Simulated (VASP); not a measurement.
A run of VASP 6.6.1 is set up as follows.

INCAR

```
SYSTEM = RaSi2
ALGO     = Normal         ! electronic algorithm
EDIFF    = 1E-6           ! SCF threshold, eV
ENCUT    = 500            ! plane-wave cutoff, eV
GGA      = PS             ! functional
GGA_COMPAT= .FALSE.      
ISIF     = 2              ! what is computed and relaxed
ISMEAR   = 0              ! smearing method
LASPH    = .TRUE.         ! aspherical terms in the spheres
LCHARG   = .TRUE.         ! write CHGCAR
LELF     = .TRUE.         ! ELF
LREAL    = .FALSE.        ! projectors in reciprocal space
LVHAR    = .TRUE.       
LWAVE    = .FALSE.        ! write WAVECAR
NBANDS   = 16             ! bands
NELM     = 120            ! most SCF steps
PREC     = Accurate       ! precision mode
SIGMA    = 0.05           ! smearing width, eV
```

The input KPOINTS:

```
k-points
0
G
  8 8 8
  0 0 0
```

File POSCAR:

```
RaSi2
1.0
    0.0000000000      3.6757518826      3.6757518826
    3.6757518826      0.0000000000      3.6757518826
    3.6757518826      3.6757518826      0.0000000000
Ra Si
1 2
Direct
    0.0000000000      0.0000000000      0.0000000000
    0.2500000000      0.2500000000      0.2500000000
    0.7500000000      0.7500000000      0.7500000000
```

Potentials or basis: VASP PAW PBE potentials, release 64 (Ra_sv, Si).

Run with:

```console
$ cat potpaw_PBE.64/Ra_sv/POTCAR potpaw_PBE.64/Si/POTCAR > POTCAR
$ mpirun -np 1 vasp_std > vasp.out
```

(1) What does it give for the pressure?

(2) What does it give for the band gap on the k mesh?

Results:

(1) 0.0 GPa.

(2) zero (bands 9 and 10 overlap by 0.40 eV).

Caveat: the PAW data sets were made with another functional, which shifts forces and pressure a little; spin-orbit coupling is left out, which moves the levels of the heavy elements.

Timing: the PBEsol single point behind this (3 atoms in its input) needed 52 s of wall time on one MPI rank of Intel Xeon 8259CL. The host was shared with other jobs, which can slow a run.
